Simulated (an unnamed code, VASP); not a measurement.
**Two plane-wave programs on TaSi5B2**

Contents of INCAR:

```
ALGO = Normal
EDIFF = 1E-7
EDIFFG = -0.08
ENCUT = 500
GGA = PE
GGA_COMPAT = F
IBRION = 2
ISIF = 3
ISMEAR = 0
LASPH = T
LCHARG = F
LREAL = F
LWAVE = F
NELM = 120
NELMIN = 4
NSW = 36
PREC = Accurate
SIGMA = 0.2
```

KPOINTS

```
k-points
0
Gamma
  4 4 3
```

Contents of POSCAR:

```
TaSi5B2
1.0
    5.0486319100      0.0000000000      0.0000000000
   -2.5243159600      4.3722434900      0.0000000000
    0.0000000000      0.0000000000      5.4026427600
Ta Si B
1 5 2
Direct
    0.0000000000      0.0000000000      0.5000000000
    0.3333333300      0.6666666700      0.0000000000
    0.6666666700      0.3333333300      0.0000000000
    0.5000000000      0.0000000000      0.5000000000
    0.0000000000      0.5000000000      0.5000000000
    0.5000000000      0.5000000000      0.5000000000
    0.3333333300      0.6666666700      0.5000000000
    0.6666666700      0.3333333300      0.5000000000
```

Input for the unnamed code:

```yaml
crystal:
  lattice:
    - [5.04863191, 0.0, 0.0]
    - [-2.52431596, 4.37224349, 0.0]
    - [0.0, 0.0, 5.40264276]
  atoms:
    - { symbol: Ta, position: [0.0, 0.0, 0.5] }
    - { symbol: Si, position: [0.33333333, 0.66666667, 0.0] }
    - { symbol: Si, position: [0.66666667, 0.33333333, 0.0] }
    - { symbol: Si, position: [0.5, 0.0, 0.5] }
    - { symbol: Si, position: [0.0, 0.5, 0.5] }
    - { symbol: Si, position: [0.5, 0.5, 0.5] }
    - { symbol: B, position: [0.33333333, 0.66666667, 0.5] }
    - { symbol: B, position: [0.66666667, 0.33333333, 0.5] }
basis:
  ecutwfc: 420
kpoints:
  mp_grid: { grid: [4, 4, 3] }
hamiltonian:
  xc: pbe
scf:
  occupations: { method: gaussian, width: 0.2 }
  lower_state_search: "off"
output:
  forces: true
  stress: true
  eigenvalues: true
relax:
  adjacent_minimum: "off"
  f_tol: 0.08
  max_steps: 16
  cell: { stress_tol: 0.8 }
```

Alike in both runs: task relaxation of cell and atoms; functional PBE; k mesh 4 × 4 × 3; occupations gaussian, width 0.2 eV; no spin polarisation.

|  | VASP | unnamed code |
| --- | --- | --- |
| version | VASP 6.6.1 | unnamed code |
| potentials or method | VASP PAW PBE potentials, release 64 (Ta_pv, Si, B), cutoff 500 eV | scalar-relativistic, plane waves, PAW |
| valence electrons in the cell | 37 | 39 |

The unnamed code gave:

```
gap on the k mesh at the Fermi level, each at its own relaxed structure (eV) : none
relaxed volume (Å³/atom)                                                     : 18.77
relaxed cell length with the largest relative difference (Å)                 : 6.702
```

Q: What did VASP give for the same quantities?

A: gap on the k mesh at the Fermi level, each at its own relaxed structure (eV): none; relaxed volume (Å³/atom): 18.71; relaxed cell length with the largest relative difference (Å): 6.692.

A gap of «none» marks a metal or a gap that the smearing closes. VASP's potentials hold 37 valence electrons a cell and the unnamed code's 39, so a difference there can come from the potentials and not from the codes.

The k mesh is coarse, so the values compare programs but aren't converged. Spin-orbit coupling is off throughout. Noted on VASP's run: the volume moved by over 15 %.

Time and hardware:

|  | unnamed code | VASP |
| --- | --- | --- |
| wall time | 31 s | not given |
| run on | 1 thread | 1 core |
| processor | Intel Xeon Platinum 8488C (Sapphire Rapids) | Intel Xeon 8259CL |
| launch command | `dft run input.yaml --threads 1 --pin off --max-ram 2560MiB --backend cpu --events-out ev --progress --plain --runs-dir out` | `mpirun -np 1 vasp_std > vasp.out` |

Each run was timed once on a shared host, so it is rough. The unnamed code's time covers its whole relaxation, of 16 steps. The unnamed code was a development build. These times show the scale of the cost.
